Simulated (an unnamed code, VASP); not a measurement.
# Two plane-wave programs on CsAs3

```
Cs As
1.0
     7.58239    0.00000    0.00000
    -3.79119    6.56654    0.00000
     0.00000    0.00000    5.18681
Cs As
2 6
Cartesian
  3.7912 2.1888 1.2967
  0.0000 4.3777 3.8901
  1.2896 0.7445 3.8901
  6.2928 0.7445 3.8901
  3.7912 5.0774 3.8901
  2.5016 5.8220 1.2967
  -2.5016 5.8220 1.2967
  0.0000 1.4891 1.2967
```

Change from the starting cell: species swapped into the SbPd3 type (P6_3/mmc, No. 194).

Alike in both runs: functional PBE; k mesh 3 × 3 × 4; occupations gaussian, width 0.1 eV; no spin polarisation.

The unnamed code relaxed the structure, and its values are those at the end. VASP's run is a single point on that final structure, the one shown.

|  | VASP | unnamed code |
| --- | --- | --- |
| version | VASP 6.6.1 | unnamed code |
| potentials or method | VASP PAW PBE potentials, release 64 (Cs_sv, As) | scalar-relativistic, plane waves, PAW |
| plane-wave cutoff (eV) | 520 | 420 |
| valence electrons in the cell | 48 | 108 |

|  | VASP | unnamed code | unnamed code less VASP |
| --- | --- | --- | --- |
| gap on the k mesh at the Fermi level (eV) | none | none | - |
| pressure (GPa) | 0.3 | 0.2 | -0.14 |
| rms of the force components (eV/Å) | 0.013 | 0.007 | -0.0057 |

A gap of «none» marks a metal or a gap that the smearing closes. VASP's potentials hold 48 valence electrons a cell and the unnamed code's 108, so a difference there can come from the potentials and not from the codes.

Spin-orbit coupling is off throughout.

How long it took:

- unnamed code: 161 s of wall time on 1 thread of an Arm Neoverse N1, started by `dft run input.yaml --threads 1 --pin off --max-ram 2560MiB --backend cpu --events-out ev --progress --plain --runs-dir out`.

Each time is that of a single run on a shared host, so it is rough. The unnamed code's time covers its whole relaxation, of 9 steps. The unnamed code was a development build.
